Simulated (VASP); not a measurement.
Crystal: YbSi2.

```
Yb Si
1.0
     4.08580    0.00000    0.00000
    -2.04290    3.53841    0.00000
     0.00000    0.00000    4.11215
Yb Si
1 2
Direct
  0.00000 0.00000 0.00000
  0.66667 0.33333 0.50000
  0.33333 0.66667 0.50000
```

| Item | Value |
| --- | --- |
| Program | VASP 6.6.1 |
| Task | relaxation of cell and atoms |
| Functional | BLYP |
| Dispersion | D3(BJ) |
| Potentials or basis | VASP PAW PBE potentials, release 64 (Yb, Si) |
| Cutoff | 690 eV |
| k mesh | 4 × 4 × 3 |
| Occupations | methfessel-paxton, width 0.15 eV |
| Spin | no spin polarisation |

At the start: pressure -4.9 GPa; volume 19.82 Å³/atom.

Task: Where does the relaxation end?

Result: Over 8 steps the energy falls by 33.0 meV/atom and the volume is 17.75 Å³/atom (-10.5 %); space group P6/mmm (No. 191, to 0.1 Å) before and after.

The path:
| step | energy change (eV) | largest force (eV/Å) | pressure (GPa) | volume (Å³) |
| --- | --- | --- | --- | --- |
| 1 | 0.0000 | 0.0000 | -4.94 | 59.45 |
| 2 | -0.0946 | 0.0000 | -0.80 | 54.35 |
| 3 | -0.0913 | 0.0000 | 0.85 | 53.24 |
| 4 | -0.0923 | 0.0000 | -0.16 | 53.70 |
| 5 | -0.0922 | 0.0000 | 0.38 | 53.55 |
| 6 | -0.1063 | 0.0000 | -2.66 | 53.36 |
| 7 | -0.0916 | 0.0000 | -0.10 | 53.02 |
| 8 | -0.0990 | 0.0000 | -0.01 | 53.24 |

Final structure:
```cif
data_structure
_symmetry_space_group_name_H-M 'P 1'
_symmetry_Int_Tables_number 1
_cell_length_a 3.9872
_cell_length_b 3.9872
_cell_length_c 3.8667
_cell_angle_alpha 90.000
_cell_angle_beta 90.000
_cell_angle_gamma 120.000
_cell_volume 53.24
loop_
_atom_site_label
_atom_site_type_symbol
_atom_site_fract_x
_atom_site_fract_y
_atom_site_fract_z
_atom_site_occupancy
Yb1 Yb 0.00000 0.00000 0.00000 1
Si1 Si 0.66667 0.33333 0.50000 1
Si2 Si 0.33333 0.66667 0.50000 1
```

Caveat: the k points lie up to 0.54 Å⁻¹ apart in the final cell; the dispersion term is far too large for a dense solid, which distorts pressure and volume; the PAW data sets were made with another functional, which shifts forces and pressure a little.

Cost: the BLYP+D3(BJ) cell relaxation behind this (3 atoms in its input) took 35 min of wall time on 4 MPI ranks of AMD EPYC 9R45 (Zen 5). Command: `mpirun -np 4 vasp_std > vasp.out`. The host was shared with other jobs.
